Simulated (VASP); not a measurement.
A run of VASP 6.6.1 is set up as follows.

The input INCAR:

```
ALGO     = Normal         # electronic algorithm
EDIFF    = 1E-6           # SCF threshold, eV
ENCUT    = 690            # plane-wave cutoff, eV
GGA      = PE             # functional
GGA_COMPAT= F            
ISIF     = 2              # what is computed and relaxed
ISMEAR   = -1             # smearing method
ISPIN    = 2              # spin polarisation
LASPH    = T              # aspherical terms in the spheres
LCHARG   = F              # write CHGCAR
LMAXMIX  = 4              # l up to which the mixer works
LORBIT   = 11             # projections on sites
LREAL    = F              # projectors in reciprocal space
LWAVE    = F              # write WAVECAR
MAGMOM   = 2 2            # initial moments
NBANDS   = 28             # bands
NELM     = 200            # most SCF steps
NUPDOWN  = 4.0            # fixed moment
PREC     = Accurate       # precision mode
SIGMA    = 0.05           # smearing width, eV
```

KPOINTS

```
k-points
0
Gamma
  10 10 6
```

File POSCAR:

```
Co
1.0
    2.4873648738      0.0000000000      0.0000000000
   -1.2436824369      2.1541211692      0.0000000000
    0.0000000000      0.0000000000      4.0632895034
Co
2
Direct
    0.3333333333      0.6666666667      0.7401390000
    0.6666666667      0.3333333333      0.2598610000
```

Potentials or basis: VASP PAW PBE potentials, release 64 (Co_sv).

The run is started by

```sh
$ cat potpaw_PBE.64/Co_sv/POTCAR > POTCAR
$ mpirun -np 1 vasp_std > vasp.out
```

Predict the largest force.

0.536 eV/Å.

Predict the pressure.

7.0 GPa.

Stress tensor (GPa, compression positive):
```
7.09 0.00 0.00
0.00 7.09 0.00
0.00 0.00 6.86
```

Caveat: the cell stands under pressure; the total moment is fixed, so each spin has its own Fermi level and the state may be an excited one.

Timing: the PBE single point behind this (2 atoms in its input) took 2.3 min of wall time on one MPI rank of AMD EPYC 7R13 (Zen 3). The host was shared with other jobs, which can slow a run.
